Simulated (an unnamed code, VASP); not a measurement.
# Two plane-wave programs on Ta4N3

```
Ta N
1.0
     0.00000    4.30760    4.30760
     4.30760    0.00000    4.30760
     4.30760    4.30760    0.00000
Ta N
8 6
Direct
  0.00000 0.00000 0.00000
  0.00000 0.00000 0.50000
  0.00000 0.50000 0.00000
  0.00000 0.50000 0.50000
  0.50000 0.00000 0.00000
  0.50000 0.00000 0.50000
  0.50000 0.50000 0.00000
  0.50000 0.50000 0.50000
  0.25000 0.25000 0.75000
  0.25000 0.75000 0.25000
  0.25000 0.75000 0.75000
  0.75000 0.25000 0.25000
  0.75000 0.25000 0.75000
  0.75000 0.75000 0.25000
```

Alike in both runs: functional LDA; k mesh 12 × 12 × 12; occupations gaussian, width 0.2 eV; no spin polarisation.

The unnamed code relaxed the structure, and its values are those at the end. VASP's run is a single point on that final structure, the one shown.

```csv
,VASP,unnamed code
version,VASP 6.6.1,unnamed code
potentials or method,"VASP PAW LDA potentials, release 64 (Ta_pv, N)","scalar-relativistic, plane waves, PAW"
plane-wave cutoff (eV),520,420
valence electrons in the cell,118,134
```

The unnamed code gave:

```
gap on the k mesh at the Fermi level (eV) : none
pressure (GPa)                            : 0.0
```

Q: What did VASP give for the same quantities?

A: gap on the k mesh at the Fermi level (eV): none; pressure (GPa): 1.8.

LDA's correlation is that of Perdew and Zunger in VASP and of Perdew and Wang (1992) in the unnamed code. A gap of «none» marks a metal or a gap that the smearing closes. VASP's potentials hold 118 valence electrons a cell and the unnamed code's 134, so a difference there can come from the potentials and not from the codes.

Neither program's run includes spin-orbit coupling.

Run times:

|  | unnamed code | VASP |
| --- | --- | --- |
| wall time | 63 s | not given |
| run on | 8 threads | 1 core |
| processor | Intel Xeon Platinum 8375C (Ice Lake) | Intel Xeon 8259CL |
| launch command | `dft run input.yaml --threads 8 --pin off --max-ram 24576MiB --backend cpu --events-out ev --progress --plain --runs-dir out` | `mpirun -np 1 vasp_std > vasp.out` |

Each run was timed once on a host shared with other jobs, which can slow it. The unnamed code's time covers its whole relaxation, of 7 steps. The unnamed code was a development build. These times show the scale of the cost.
